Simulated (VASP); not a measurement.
Wanted: the native input for a VASP 6.6.1 run.

```
Task                   : single point
Functional             : PBE
Potentials or basis    : VASP PAW PBE potentials, release 64 (Ta_pv, W_sv, N)
Cutoff                 : 600 eV
k mesh                 : 4 × 4 × 4
Occupations            : gaussian, width 0.1 eV
Spin                   : no spin polarisation
Dipole correction      : no
Further INCAR settings : ALGO = Normal; EDIFF = 1e-06; NBANDS = 38
```

The structure of TaW2N4 lies in POSCAR:

```
TaW2N4
1.0
    3.0684836960     -2.9542977961      0.0000000000
    3.0684836960      2.9542977961      0.0000000000
   -3.0441557970      0.0000000000      4.1809972922
Ta W N
1 2 4
Direct
    0.0000000000      0.0000000000      0.5000000000
    0.7248328007      0.2751671993      0.0000000000
    0.2751671993      0.7248328007      0.0000000000
    0.7615660841      0.7615660841      0.9831838963
    0.2384339159      0.2384339159      0.0168161037
    0.5000000000      0.0000000000      0.5000000000
    0.0000000000      0.5000000000      0.5000000000
```

The input as run:

INCAR

```
PREC     = Accurate       # precision mode
ENCUT    = 600            # plane-wave cutoff, eV
EDIFF    = 1E-6           # SCF threshold, eV
ISMEAR   = 0              # smearing method
SIGMA    = 0.1            # smearing width, eV
LREAL    = False          # projectors in reciprocal space
LASPH    = True           # aspherical terms in the spheres
NELM     = 120            # most SCF steps
ALGO     = Normal         # electronic algorithm
ISIF     = 2              # what is computed and relaxed
LWAVE    = False          # write WAVECAR
LCHARG   = False          # write CHGCAR
GGA      = PE             # functional
NBANDS   = 38             # bands
GGA_COMPAT= False
```

KPOINTS

```
regular mesh
0
Gamma
  4 4 4
```

Potentials or basis: VASP PAW PBE potentials, release 64 (Ta_pv, W_sv, N).

The run is started by

```bash
$ cat potpaw_PBE.64/Ta_pv/POTCAR potpaw_PBE.64/W_sv/POTCAR potpaw_PBE.64/N/POTCAR > POTCAR
$ mpirun -np 1 vasp_std > vasp.out
```

Results of the run:

The pressure is 0.5 GPa and the largest force is 0.155 eV/Å. The band gap on the k mesh is zero (an odd number of electrons rules out a gap without spin polarisation).

Caveat: the k points lie up to 0.41 Å⁻¹ apart, too coarse for converged energies and pressures of a metal; spin-orbit coupling is left out, which moves the levels of the heavy elements; an odd number of electrons without spin polarisation forces a metal; a magnetic or distorted state may lie lower.

Run time: 2.4 min on 1 thread of Intel Xeon 8481C (shared host), peak memory 0.27 GiB.
